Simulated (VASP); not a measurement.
# Ir2Rh3 (P-3m1) in VASP: single point with PBE

Aim: the single point of Ir2Rh3 with PBE.

Program: VASP 6.6.1. These are calculated values, not measurements. Logs are shortened: lines on timing, memory, paths and dates and some standing lists are left out, and cuts for length are marked.

## (1) The cell of the first run

Symmetry: P-3m1, No. 164, trigonal system. Conventional cell: a = 2.752 Å, b = 2.752 Å, c = 21.841 Å, α = 90.00°, β = 90.00°, γ = 120.00°. Within 3.6 Å of Ir (site symmetry 3m) lie 12 Ir at 2.71 to 2.75 Å. Within 3.6 Å of Ir (site symmetry 3m) lie 3 Rh at 2.70 Å and 9 Ir at 2.71 to 2.75 Å. Rh (site symmetry 3m) has 3 Ir at 2.70 Å and 9 Rh at 2.70 to 2.75 Å within 3.6 Å. Within 3.5 Å of Rh (site symmetry 3m) lie 12 Rh at 2.69 to 2.75 Å. Rh (site symmetry 3m) has 12 Rh at 2.69 to 2.75 Å within 3.5 Å.

## (2) Single point, PBE, collinear spin, ferromagnetic start

File INCAR:

```
  ALGO = Fast
  EDIFF = 1E-6
  ENCUT = 520
  GGA = PE
  ISIF = 2
  ISMEAR = 0
  ISPIN = 2
  LASPH = True
  LCHARG = False
  LMAXMIX = 4
  LORBIT = 11
  LREAL = False
  LWAVE = False
  MAGMOM = 1 1 1 1 1 1 1 1 1 1
  NBANDS = 78
  NELM = 150
  PREC = Accurate
  SIGMA = 0.1
```

File KPOINTS:

```
k-points
0
Gamma
  6 6 1
```

File POSCAR:

```
Ir2Rh3
1.0
    2.7523025950      0.0000000000      0.0000000000
   -1.3761512975      2.3835639662      0.0000000000
    0.0000000000      0.0000000000     21.8406080878
Ir Rh
4 6
Direct
    0.3333333333      0.6666666667      0.9493174876
    0.3333333333      0.6666666667      0.1509908034
    0.6666666667      0.3333333333      0.8490091966
    0.6666666667      0.3333333333      0.0506825124
    0.3333333333      0.6666666667      0.7488995298
    0.3333333333      0.6666666667      0.3512696981
    0.3333333333      0.6666666667      0.5496041939
    0.6666666667      0.3333333333      0.2511004702
    0.6666666667      0.3333333333      0.4503958061
    0.6666666667      0.3333333333      0.6487303019
```

Potentials or basis: VASP PAW PBE potentials, release 64 (Ir, Rh_pv).

Launch:

```bash
> cat potpaw_PBE.64/Ir/POTCAR potpaw_PBE.64/Rh_pv/POTCAR > POTCAR
> mpirun -np 1 vasp_std > vasp.out
```

OUTCAR:

```text
EDIFF = 1E-6
   ENCUT = 520
   GGA = PE
   ISIF = 2
   ISMEAR = 0
   ISPIN = 2
   LASPH = True
   LORBIT = 11
   LREAL = False
   NELM = 150
   PREC = Accurate

 ion  position               nearest neighbor table
   1  0.333  0.667  0.949-   3 2.71   3 2.71   3 2.71   4 2.73   4 2.73   4 2.73
   2  0.333  0.667  0.151-   8 2.70   8 2.70   8 2.70   4 2.71   4 2.71   4 2.71
   3  0.667  0.333  0.849-   5 2.70   5 2.70   5 2.70   1 2.71   1 2.71   1 2.71
   4  0.667  0.333  0.051-   2 2.71   2 2.71   2 2.71   1 2.73   1 2.73   1 2.73
   5  0.333  0.667  0.749-   3 2.70   3 2.70   3 2.70  10 2.70  10 2.70  10 2.70
   6  0.333  0.667  0.351-   9 2.69   9 2.69   9 2.69   8 2.70   8 2.70   8 2.70
   7  0.333  0.667  0.550-  10 2.69  10 2.69  10 2.69   9 2.69   9 2.69   9 2.69
   8  0.667  0.333  0.251-   2 2.70   2 2.70   2 2.70   6 2.70   6 2.70   6 2.70
   9  0.667  0.333  0.450-   6 2.69   6 2.69   6 2.69   7 2.69   7 2.69   7 2.69
  10  0.667  0.333  0.649-   7 2.69   7 2.69   7 2.69   5 2.70   5 2.70   5 2.70

  LATTYP: Found a hexagonal cell.
 ALAT       =     2.7523025950
 C/A-ratio  =     7.9353949408

  Lattice vectors:

 A1 = (   2.7523025950,   0.0000000000,   0.0000000000)
 A2 = (  -1.3761512975,   2.3835639662,   0.0000000000)
 A3 = (   0.0000000000,   0.0000000000,  21.8406080878)

Analysis of symmetry for initial positions (statically):
=====================================================================
 Subroutine PRICEL returns:
 Original cell was already a primitive cell.

 Routine SETGRP: Setting up the symmetry group for a
 hexagonal supercell.

 Subroutine GETGRP returns: Found 12 space group operations
 (whereof 12 operations were pure point group operations)
 out of a pool of 24 trial point group operations.

The static configuration has the point symmetry D_3d.

Analysis of symmetry for dynamics (positions and initial velocities):
=====================================================================
 Subroutine PRICEL returns:
 Original cell was already a primitive cell.

 Routine SETGRP: Setting up the symmetry group for a
 hexagonal supercell.

 Subroutine GETGRP returns: Found 12 space group operations
 (whereof 12 operations were pure point group operations)
 out of a pool of 24 trial point group operations.

The dynamic configuration has the point symmetry D_3d.

Analysis of structural, dynamic, and magnetic symmetry:
=====================================================================
 Subroutine PRICEL returns:
 Original cell was already a primitive cell.

 Routine SETGRP: Setting up the symmetry group for a
 hexagonal supercell.

 Subroutine GETGRP returns: Found 12 space group operations
 (whereof 12 operations were pure point group operations)
 out of a pool of 24 trial point group operations.

The overall configuration has the point symmetry D_3d.

 Subroutine INISYM returns: Found 12 space group operations
 (whereof 12 operations are pure point group operations),
 and found     1 'primitive' translations

----------------------------------------------------------------------------------------

                                     Primitive cell

  volume of cell :     143.2807

  direct lattice vectors                    reciprocal lattice vectors
     2.752302595  0.000000000  0.000000000     0.363332143  0.209769911  0.000000000
    -1.376151298  2.383563966  0.000000000     0.000000000  0.419539821  0.000000000
     0.000000000  0.000000000 21.840608088     0.000000000  0.000000000  0.045786271

  length of vectors
     2.752302595  2.752302595 21.840608088     0.419539821  0.419539821  0.045786271

  position of ions in fractional coordinates (direct lattice)
     0.333333333  0.666666667  0.949317488
     0.333333333  0.666666667  0.150990803
     0.666666667  0.333333333  0.849009197
     0.666666667  0.333333333  0.050682512
     0.333333333  0.666666667  0.748899530
     0.333333333  0.666666667  0.351269698
     0.333333333  0.666666667  0.549604194
     0.666666667  0.333333333  0.251100470
[... 58 lines left out ...]
   NGXF,Y,Z  is equivalent  to a cutoff of  24.16, 24.16, 24.66 a.u.
 SYSTEM =  unknown system
   PREC   = accura    normal or accurate (medium, high low for compatibility)
   ISTART =      0    job   : 0-new  1-cont  2-samecut
   ICHARG =      2    charge: 1-file 2-atom 10-const
   ISPIN  =      2    spin polarized calculation?
   LNONCOLLINEAR =      F non collinear calculations
   LSORBIT =      F    spin-orbit coupling
   LASPH  =      T    aspherical Exc in radial PAW
   ENCUT  =  520.0 eV  38.22 Ry    6.18 a.u.   5.12  5.12 40.61*2*pi/ulx,y,z
   NELM   =    150;   NELMIN=  2; NELMDL= -5     # of ELM steps
   EDIFF  = 0.1E-05   stopping-criterion for ELM
   LREAL  =      F    real-space projection
   EDIFFG = 0.1E-04   stopping-criterion for IOM
   NSW    =      0    number of steps for IOM
   IBRION =     -1    ionic relax: 0-MD 1-quasi-New 2-CG
   NFREE  =      0    steps in history (QN), initial steepest desc. (CG)
   ISIF   =      2    stress and relaxation
   ISYM   =      2    0-nonsym 1-usesym 2-fastsym
   POTIM  = 0.5000    time-step for ionic-motion
   TEBEG  =    0.0;   TEEND  =   0.0 temperature during run
   PSTRESS=    0.0 pullay stress
   NELECT =     126.0000    total number of electrons
   NUPDOWN=      -1.0000    fix difference up-down
   EMIN   =  10.00;   EMAX   =-10.00  energy-range for DOS
   EFERMI =   0.00;   METHOD = LEGACY
   ISMEAR =     0;   SIGMA  =   0.10  broadening in eV -4-tet -1-fermi 0-gaus
   EFERMI_NEDOS =   21; number of points for ismear=-14 and -15
   IALGO  =     68    algorithm
   IMIX   =      4    mixing-type and parameters
     AMIX     =   0.40;   BMIX     =  1.00
     AMIX_MAG =   1.60;   BMIX_MAG =  1.00
  volume/ion in A,a.u.               =      14.33        96.69
  Fermi-wavevector in a.u.,A,eV,Ry     =   1.568444  2.963930 33.470571  2.460018
  Thomas-Fermi vector in A             =   2.670475
   LORBIT       =     11    0 simple, 1 ext, 2 COOP (PROOUT), +10 PAW based schemes
   GGA     = PE    functional components
   LHFCALC =     F    Hartree Fock is set to
   AEXX    =    0.0000 exact exchange contribution
   IVDW    =     0    specifies the selected vdW correction
   LEPSILON=     F    determine dielectric tensor
   LRPA    =     F    only Hartree local field effects (RPA)
 spin polarized calculation
 RMM-DIIS sequential band-by-band and
 Gauss-broadening in eV      SIGMA  =   0.10
  energy-cutoff  :      520.00
  volume of cell :      143.28
 maximum number of plane-waves:      3887
   NGX = 11   NGY = 11   NGZ = 81

 number of electron     126.0000000 magnetization      10.0000000

 number of electron     126.0000019 magnetization       0.0338597

 Free energy of the ion-electron system (eV)
  ---------------------------------------------------
  ext. energy  EPLUGINS =         0.00000000
  ---------------------------------------------------
  free energy    TOTEN  =       -78.30366442 eV

  energy without entropy =      -78.20914048  energy(sigma->0) =      -78.25640245

 E-fermi :  10.7906     XC(G=0): -13.8256

 val. band max:       10.7891685881   @ k =   0.3333   0.1667   0.0000
 cond. band min:      10.8059864523   @ k =   0.1667   0.1667   0.0000
 fundamental gap:      0.0168178642
 Fermi energy:        10.7906089202

 spin component 1

 k-point     1 :       0.0000    0.0000    0.0000
  band No.  band energies     occupation
      1     -36.2625      1.00000
      2     -36.1702      1.00000
      3     -36.0611      1.00000
      4     -35.9052      1.00000
      5     -35.7317      1.00000
      6     -35.6342      1.00000
[... 535 lines left out ...]
     74      17.1434      0.00000
     75      17.1434      0.00000
 Fermi energy:        10.7906089202

 spin component 2

 k-point     1 :       0.0000    0.0000    0.0000
  band No.  band energies     occupation
      1     -36.2568      1.00000
      2     -36.1664      1.00000
      3     -36.0572      1.00000
      4     -35.9007      1.00000
      5     -35.7270      1.00000
      6     -35.6312      1.00000
[... 535 lines left out ...]
     74      17.1454      0.00000
     75      17.1454      0.00000
 [bands above 75 left out]

------------------------ aborting loop because EDIFF is reached ----------------------------------------

  FORCE on cell =-STRESS in cart. coord.  units (eV):
  Direction    XX          YY          ZZ          XY          YZ          ZX
  --------------------------------------------------------------------------------------
  -------------------------------------------------------------------------------------
  Total        0.1936285      0.1936285      0.2496455      0.0000000      0.0000000      0.0000000
  in kB        2.1651707      2.1651707      2.7915579      0.0000000      0.0000000      0.0000000
  external PRESSURE =       2.3739664 kB  Pullay stress =       0.0000000 kB

 VOLUME and BASIS-vectors are now :
 -----------------------------------------------------------------------------
  energy-cutoff  :      520.00
  volume of cell :      143.28
      direct lattice vectors                 reciprocal lattice vectors
     2.752302595  0.000000000  0.000000000     0.363332143  0.209769911  0.000000000
    -1.376151298  2.383563966  0.000000000     0.000000000  0.419539821  0.000000000
     0.000000000  0.000000000 21.840608088     0.000000000  0.000000000  0.045786271

 POSITION                                       TOTAL-FORCE (eV/Angst)
 -----------------------------------------------------------------------------------
     -0.00000      1.58904     20.73367         0.000000      0.000000      0.006211
     -0.00000      1.58904      3.29773         0.000000     -0.000000      0.021547
      1.37615      0.79452     18.54288         0.000000      0.000000     -0.021547
      1.37615      0.79452      1.10694         0.000000     -0.000000     -0.006211
     -0.00000      1.58904     16.35642        -0.000000      0.000000     -0.014556
     -0.00000      1.58904      7.67194        -0.000000      0.000000     -0.005428
     -0.00000      1.58904     12.00369        -0.000000      0.000000      0.001108
      1.37615      0.79452      5.48419         0.000000     -0.000000      0.014556
      1.37615      0.79452      9.83692        -0.000000     -0.000000     -0.001108
      1.37615      0.79452     14.16866        -0.000000     -0.000000      0.005428
 -----------------------------------------------------------------------------------
    total drift:                                0.000000     -0.000000      0.000000

  FREE ENERGIE OF THE ION-ELECTRON SYSTEM (eV)
  ---------------------------------------------------
  free  energy   TOTEN  =       -78.3036644245 eV

  energy  without entropy=      -78.2091404785  energy(sigma->0) =      -78.25640245

 total charge

# of ion       s       p       d       tot
------------------------------------------
    1        0.660   0.713   6.956   8.329
    2        0.668   0.697   6.933   8.297
    3        0.668   0.697   6.933   8.297
    4        0.660   0.713   6.956   8.329
    5        0.391   6.290   7.061  13.743
    6        0.397   6.278   7.054  13.728
    7        0.399   6.280   7.055  13.734
    8        0.391   6.290   7.061  13.743
    9        0.399   6.280   7.055  13.734
   10        0.397   6.278   7.054  13.728
--------------------------------------------------
tot          5.030  40.515  70.118 115.663

 magnetization (x)

# of ion       s       p       d       tot
------------------------------------------
    1       -0.000  -0.000   0.001   0.001
    2       -0.000  -0.000   0.001   0.001
    3       -0.000  -0.000   0.001   0.001
    4       -0.000  -0.000   0.001   0.001
    5       -0.000  -0.000   0.003   0.003
    6       -0.000  -0.000   0.005   0.005
    7       -0.000  -0.000   0.006   0.006
    8       -0.000  -0.000   0.003   0.003
    9       -0.000  -0.000   0.006   0.006
   10       -0.000  -0.000   0.005   0.005
--------------------------------------------------
tot         -0.000  -0.000   0.030   0.029
```

Wall time 22 min (1 thread of Intel Xeon 8259CL, shared host); peak memory 0.37 GiB.

Results:

```yaml
Free_energy: -78.3037 eV
Pressure: 0.2 GPa
Largest_force: 0.022 eV/Å
Band_gap_on_the_k_mesh: zero (filled and empty bands overlap)
Net_moment: 0.03 μB per cell
Valence_electrons_inside_the_program's_atomic_spheres: Ir 8.33, 8.30 (each value once); Rh 13.74, 13.73 (each value once)
```

Forces on the atoms (eV/Å):
```
Ir   0.000  0.000  0.006
Ir   0.000  0.000  0.022
Ir   0.000  0.000 -0.022
Ir   0.000  0.000 -0.006
Rh   0.000  0.000 -0.015
Rh   0.000  0.000 -0.005
Rh   0.000  0.000  0.001
Rh   0.000  0.000  0.015
Rh   0.000  0.000 -0.001
Rh   0.000  0.000  0.005
```

Caveat: the k points lie up to 0.44 Å⁻¹ apart, too coarse for converged energies and pressures of a metal; spin-orbit coupling is left out, which moves the levels of the heavy elements.
